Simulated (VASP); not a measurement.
# MgO (P6_3mc) in VASP: single point with HSE06

Aim: the single point of MgO with HSE06.

Program: VASP 6.6.1. These are calculated values, not measurements. Logs are shortened: lines on timing, memory, paths and dates and some standing lists are left out, and cuts for length are marked.

### Step 1. The cell of the first run

The structure is hexagonal, space group P6_3mc (No. 186). Conventional cell: a = 3.157 Å, b = 3.157 Å, c = 5.264 Å, α = 90.00°, β = 90.00°, γ = 120.00°. Mg (site symmetry 3m) has 4 O at 1.94 to 1.97 Å within 2.6 Å. O (site symmetry 3m) has 4 Mg at 1.94 to 1.97 Å within 2.6 Å.

### Step 2. Single point, HSE06 (epitaxial xy strain -4.0%)

The input, POSCAR:

```
MgO
1.0
    3.1566885389      0.0000000000      0.0000000000
   -1.5783442695      2.7337724665      0.0000000000
    0.0000000000      0.0000000000      5.2643910538
Mg O
2 2
Direct
    0.3333333333      0.6666666667      0.0006739414
    0.6666666667      0.3333333333      0.5006739414
    0.3333333333      0.6666666667      0.3743260586
    0.6666666667      0.3333333333      0.8743260586
```

The input, INCAR.step1:

```
PREC = Accurate ; ENCUT = 520
EDIFF = 1E-5 ; ISMEAR = 0
SIGMA = 0.01 ; LREAL = False
LASPH = True ; NELM = 80
ALGO = Normal ; ISIF = 2
LWAVE = True ; LCHARG = False
GGA = PE ; NBANDS = 16
```

The input, INCAR.step2:

```
PREC = Accurate ; ENCUT = 520
EDIFF = 1E-7 ; ISMEAR = 0
SIGMA = 0.01 ; LREAL = False
LASPH = True ; NELM = 80
ALGO = Normal ; ISIF = 2
LWAVE = False ; LCHARG = False
GGA = PE ; LHFCALC = True
HFSCREEN = 0.2079 ; PRECFOCK = Normal
ISTART = 1 ; NBANDS = 16
```

The input, KPOINTS:

```
regular mesh
0
Gamma
  6 6 4
```

Potentials or basis: VASP PAW PBE potentials, release 64 (Mg, O).

The run is started by

```sh
cat potpaw_PBE.64/Mg/POTCAR potpaw_PBE.64/O/POTCAR > POTCAR
cp INCAR.step1 INCAR
mpirun -np 1 vasp_std > vasp.out
cp INCAR.step2 INCAR
mpirun -np 1 vasp_std > vasp.out
```

OUTCAR:

```text
PREC = Accurate
   ENCUT = 520
   EDIFF = 1E-7
   ISMEAR = 0
   LREAL = False
   LASPH = True
   NELM = 80
   ISIF = 2
   GGA = PE
   LHFCALC = True
   HFSCREEN = 0.2079
   PRECFOCK = Normal
   ISTART = 1

 ion  position               nearest neighbor table
   1  0.333  0.667  0.001-   4 1.94   4 1.94   4 1.94   3 1.97   2 3.20   2 3.20   2 3.20   2 3.20
                             2 3.20   2 3.20
   2  0.667  0.333  0.501-   3 1.94   3 1.94   3 1.94   4 1.97   1 3.20   1 3.20   1 3.20   1 3.20
                             1 3.20   1 3.20
   3  0.333  0.667  0.374-   2 1.94   2 1.94   2 1.94   1 1.97
   4  0.667  0.333  0.874-   1 1.94   1 1.94   1 1.94   2 1.97

  LATTYP: Found a hexagonal cell.
 ALAT       =     3.1566885389
 C/A-ratio  =     1.6676941640

  Lattice vectors:

 A1 = (   3.1566885389,   0.0000000000,   0.0000000000)
 A2 = (  -1.5783442695,   2.7337724665,   0.0000000000)
 A3 = (   0.0000000000,   0.0000000000,   5.2643910538)

Analysis of symmetry for initial positions (statically):
=====================================================================
 Subroutine PRICEL returns:
 Original cell was already a primitive cell.

 Routine SETGRP: Setting up the symmetry group for a
 hexagonal supercell.

 Subroutine GETGRP returns: Found 12 space group operations
 (whereof  6 operations were pure point group operations)
 out of a pool of 24 trial point group operations.

The static configuration has the point symmetry C_3v.
 The point group associated with its full space group is C_6v.

Analysis of symmetry for dynamics (positions and initial velocities):
=====================================================================
 Subroutine PRICEL returns:
 Original cell was already a primitive cell.

 Routine SETGRP: Setting up the symmetry group for a
 hexagonal supercell.

 Subroutine GETGRP returns: Found 12 space group operations
 (whereof  6 operations were pure point group operations)
 out of a pool of 24 trial point group operations.

The dynamic configuration has the point symmetry C_3v.
 The point group associated with its full space group is C_6v.

 Subroutine INISYM returns: Found 12 space group operations
 (whereof  6 operations are pure point group operations),
 and found     1 'primitive' translations

----------------------------------------------------------------------------------------

                                     Primitive cell

  volume of cell :      45.4299

  direct lattice vectors                    reciprocal lattice vectors
     3.156688539  0.000000000  0.000000000     0.316787668  0.182897445  0.000000000
    -1.578344270  2.733772467  0.000000000     0.000000000  0.365794890  0.000000000
     0.000000000  0.000000000  5.264391054     0.000000000  0.000000000  0.189955493

  length of vectors
     3.156688539  3.156688539  5.264391054     0.365794890  0.365794890  0.189955493

  position of ions in fractional coordinates (direct lattice)
     0.333333333  0.666666667  0.000673941
     0.666666667  0.333333333  0.500673941
     0.333333333  0.666666667  0.374326059
     0.666666667  0.333333333  0.874326059

  ion indices of the primitive-cell ions
   primitive index   ion index
                 1           1
                 2           2
                 3           3
                 4           4

----------------------------------------------------------------------------------------

 KPOINTS: regular mesh

Automatic generation of k-mesh.
 Grid dimensions read from file:
 generate k-points for:    6    6    4

 Generating k-lattice:

  Cartesian coordinates                     Fractional coordinates (reciprocal lattice)
     0.052797945  0.030482908  0.000000000     0.166666667  0.000000000  0.000000000
     0.000000000  0.060965815  0.000000000     0.000000000  0.166666667  0.000000000
     0.000000000  0.000000000  0.047488873     0.000000000  0.000000000  0.250000000

  Length of vectors
     0.060965815  0.060965815  0.047488873

  Shift w.r.t. Gamma in fractional coordinates (k-lattice)
     0.000000000  0.000000000  0.000000000

 Subroutine IBZKPT returns following result:
 ===========================================

 Found     21 irreducible k-points:

 Following reciprocal coordinates:
            Coordinates               Weight
  0.000000  0.000000  0.000000      1.000000
  0.166667  0.000000  0.000000      6.000000
  0.333333 -0.000000  0.000000      6.000000
  0.500000  0.000000  0.000000      3.000000
  0.166667  0.166667  0.000000      6.000000
  0.333333  0.166667  0.000000     12.000000
[... 13 lines left out ...]
  0.333333  0.166667  0.500000     12.000000
  0.333333  0.333333  0.500000      2.000000
   k-points           NKPTS =     21   k-points in BZ     NKDIM =    144   number of bands    NBANDS=     16
   number of dos      NEDOS =    301   number of ions     NIONS =      4
   total plane-waves  NPLWV =  23040
   dimension x,y,z NGX =    24 NGY =   24 NGZ =   40
   dimension x,y,z NGXF=    48 NGYF=   48 NGZF=   80
   ions per type =               2   2
   NGX,Y,Z   is equivalent  to a cutoff of  12.64, 12.64, 12.63 a.u.
   NGXF,Y,Z  is equivalent  to a cutoff of  25.28, 25.28, 25.26 a.u.
 SYSTEM =  unknown system
   PREC   = accura    normal or accurate (medium, high low for compatibility)
   ISTART =      1    job   : 0-new  1-cont  2-samecut
   ICHARG =      0    charge: 1-file 2-atom 10-const
   ISPIN  =      1    spin polarized calculation?
   LNONCOLLINEAR =      F non collinear calculations
   LSORBIT =      F    spin-orbit coupling
   LASPH  =      T    aspherical Exc in radial PAW
   ENCUT  =  520.0 eV  38.22 Ry    6.18 a.u.   5.87  5.87  9.79*2*pi/ulx,y,z
   NELM   =     80;   NELMIN=  2; NELMDL=  0     # of ELM steps
   EDIFF  = 0.1E-06   stopping-criterion for ELM
   LREAL  =      F    real-space projection
   EDIFFG = 0.1E-05   stopping-criterion for IOM
   NSW    =      0    number of steps for IOM
   IBRION =     -1    ionic relax: 0-MD 1-quasi-New 2-CG
   NFREE  =      0    steps in history (QN), initial steepest desc. (CG)
   ISIF   =      2    stress and relaxation
   ISYM   =      3    0-nonsym 1-usesym 2-fastsym
   POTIM  = 0.5000    time-step for ionic-motion
   TEBEG  =    0.0;   TEEND  =   0.0 temperature during run
   PSTRESS=    0.0 pullay stress
   NELECT =      16.0000    total number of electrons
   NUPDOWN=      -1.0000    fix difference up-down
   EMIN   =  10.00;   EMAX   =-10.00  energy-range for DOS
   EFERMI =   0.00;   METHOD = LEGACY
   ISMEAR =     0;   SIGMA  =   0.01  broadening in eV -4-tet -1-fermi 0-gaus
   EFERMI_NEDOS =   21; number of points for ismear=-14 and -15
   IALGO  =     38    algorithm
   IMIX   =      1    mixing-type and parameters
     AMIX     =   0.40;   BMIX     =  1.00
     AMIX_MAG =   1.60;   BMIX_MAG =  1.00
  volume/ion in A,a.u.               =      11.36        76.64
  Fermi-wavevector in a.u.,A,eV,Ry     =   1.156114  2.184739 18.185548  1.336600
  Thomas-Fermi vector in A             =   2.292737
   LORBIT       =      0    0 simple, 1 ext, 2 COOP (PROOUT), +10 PAW based schemes
   GGA     = PE    functional components
   LHFCALC =     T    Hartree Fock is set to
   PRECFOCK=normal    Normal, Fast or Accurate (Low or Medium for compatibility)
   ENCUT4O =  -1.0   cutoff for four orbital integrals eV
   NKREDX  =     1    reduce k-point grid by
   NKREDY  =     1    reduce k-point grid by
   NKREDZ  =     1    reduce k-point grid by
   AEXX    =    0.2500 exact exchange contribution
   HFSCREEN=    0.2079 screening length (either q_TF or 0.3 A-1)
   HFSCREENC=   0.2079 screening length for correlation (either q_TF or 0.3 A-1)
   ENCUTFOCK=  -1.0 apply spherical cutoff to Coloumb kernel
   IVDW    =     0    specifies the selected vdW correction
   LEPSILON=     F    determine dielectric tensor
   LRPA    =     F    only Hartree local field effects (RPA)
 non-spin polarized calculation
 Gauss-broadening in eV      SIGMA  =   0.01
  energy-cutoff  :      520.00
  volume of cell :       45.43
 maximum number of plane-waves:      1254
 NGX is ok and might be reduce to    24

 number of electron      15.9999986 magnetization

 Free energy of the ion-electron system (eV)
  ---------------------------------------------------
  ext. energy  EPLUGINS =         0.00000000
  ---------------------------------------------------
  free energy    TOTEN  =       -27.93283348 eV

  energy without entropy =      -27.93283348  energy(sigma->0) =      -27.93283348

 E-fermi :  -0.1220     XC(G=0):  -8.1605

 val. band max:       -0.1969688123   @ k =   0.0000   0.0000   0.0000
 cond. band min:       5.3842697580   @ k =   0.0000   0.0000   0.0000
 fundamental gap:      5.5812385703
 Fermi energy:        -0.1220422819

 k-point     1 :       0.0000    0.0000    0.0000
  band No.  band energies     occupation
      1     -17.7624      2.00000
      2     -17.0170      2.00000
      3      -3.6676      2.00000
      4      -0.4142      2.00000
      5      -0.4142      2.00000
      6      -0.2859      2.00000
[... 8 lines left out ...]
     15      19.8280      0.00000
     16      19.8280      0.00000

 k-point     2 :       0.1667    0.0000    0.0000
  band No.  band energies     occupation
      1     -17.5965      2.00000
      2     -16.9360      2.00000
      3      -3.3426      2.00000
      4      -1.2620      2.00000
      5      -0.9574      2.00000
      6      -0.5972      2.00000
[... 8 lines left out ...]
     15      18.4777      0.00000
     16      18.9905      0.00000

 k-point     3 :       0.3333   -0.0000    0.0000
  band No.  band energies     occupation
      1     -17.2217      2.00000
      2     -16.7931      2.00000
      3      -2.7106      2.00000
      4      -2.5048      2.00000
      5      -2.0225      2.00000
      6      -0.8922      2.00000
[... 8 lines left out ...]
     15      17.1873      0.00000
     16      19.0556      0.00000
[... 305 lines left out ...]
 k-point    20 :       0.3333    0.1667    0.5000
  band No.  band energies     occupation
      1     -16.8696      2.00000
      2     -16.8696      2.00000
      3      -3.0040      2.00000
      4      -3.0040      2.00000
      5      -1.4238      2.00000
      6      -1.4238      2.00000
[... 8 lines left out ...]
     15      17.7185      0.00000
     16      17.7185      0.00000

 k-point    21 :       0.3333    0.3333    0.5000
  band No.  band energies     occupation
      1     -16.8001      2.00000
      2     -16.8001      2.00000
      3      -2.5972      2.00000
      4      -2.5972      2.00000
      5      -2.2336      2.00000
      6      -2.2336      2.00000
[... 8 lines left out ...]
     15      17.9034      0.00000
     16      17.9034      0.00000

------------------------ aborting loop because EDIFF is reached ----------------------------------------

  FORCE on cell =-STRESS in cart. coord.  units (eV):
  Direction    XX          YY          ZZ          XY          YZ          ZX
  --------------------------------------------------------------------------------------
  -------------------------------------------------------------------------------------
  Total        2.5617857      2.5617857     -0.0189771     -0.0000000      0.0000000      0.0000000
  in kB       90.3464582     90.3464582     -0.6692646     -0.0000000      0.0000000      0.0000000
  external PRESSURE =      60.0078839 kB  Pullay stress =       0.0000000 kB

 VOLUME and BASIS-vectors are now :
 -----------------------------------------------------------------------------
  energy-cutoff  :      520.00
  volume of cell :       45.43
      direct lattice vectors                 reciprocal lattice vectors
     3.156688539  0.000000000  0.000000000     0.316787668  0.182897445  0.000000000
    -1.578344270  2.733772467  0.000000000     0.000000000  0.365794890  0.000000000
     0.000000000  0.000000000  5.264391054     0.000000000  0.000000000  0.189955493

 POSITION                                       TOTAL-FORCE (eV/Angst)
 -----------------------------------------------------------------------------------
     -0.00000      1.82251      0.00355        -0.000000      0.000000     -0.000092
      1.57834      0.91126      2.63574         0.000000     -0.000000     -0.000092
     -0.00000      1.82251      1.97060        -0.000000      0.000000      0.000092
      1.57834      0.91126      4.60279         0.000000      0.000000      0.000092
 -----------------------------------------------------------------------------------
    total drift:                                0.000000     -0.000000     -0.000578

  FREE ENERGIE OF THE ION-ELECTRON SYSTEM (eV)
  ---------------------------------------------------
  free  energy   TOTEN  =       -27.9328334812 eV

  energy  without entropy=      -27.9328334812  energy(sigma->0) =      -27.93283348
```

Wall time 75 min (1 thread of AMD EPYC 7R43 (Zen 3), shared host); peak memory 0.25 GiB.

Results:

- Free energy: -27.9328 eV
- Pressure: 6.0 GPa
- Band gap on the k mesh: 5.58 eV

Stress tensor (GPa, compression positive):
```
 9.03  0.00  0.00
 0.00  9.03  0.00
 0.00  0.00 -0.07
```

Levels at points of the mesh, in eV from the valence-band top:
```csv
k point,band 4,band 5,band 6,band 7,band 8,band 9,band 10,band 11,band 12,band 13
"(0.00, 0.00, 0.00)",-0.22,-0.22,-0.09,0.00,0.00,5.58,10.92,12.24,17.52,17.52
"(0.50, 0.00, 0.00)",-2.31,-1.65,-0.83,-0.72,-0.25,9.76,10.22,11.67,13.06,15.77
"(0.00, 0.00, 0.50)",-2.08,-0.11,-0.11,-0.11,-0.11,8.08,8.08,15.14,15.14,18.07
"(0.50, 0.00, 0.50)",-3.09,-0.71,-0.71,-0.55,-0.55,9.42,9.42,13.37,13.37,16.10
```

Caveat: the cell differs from its parent crystal (epitaxial xy strain -4.0%); the stress differs along the axes, from -0 to 9 GPa; the structure was generated, so it needn't be the stable form of MgO; the PAW data sets were made with another functional, which shifts forces and pressure a little.
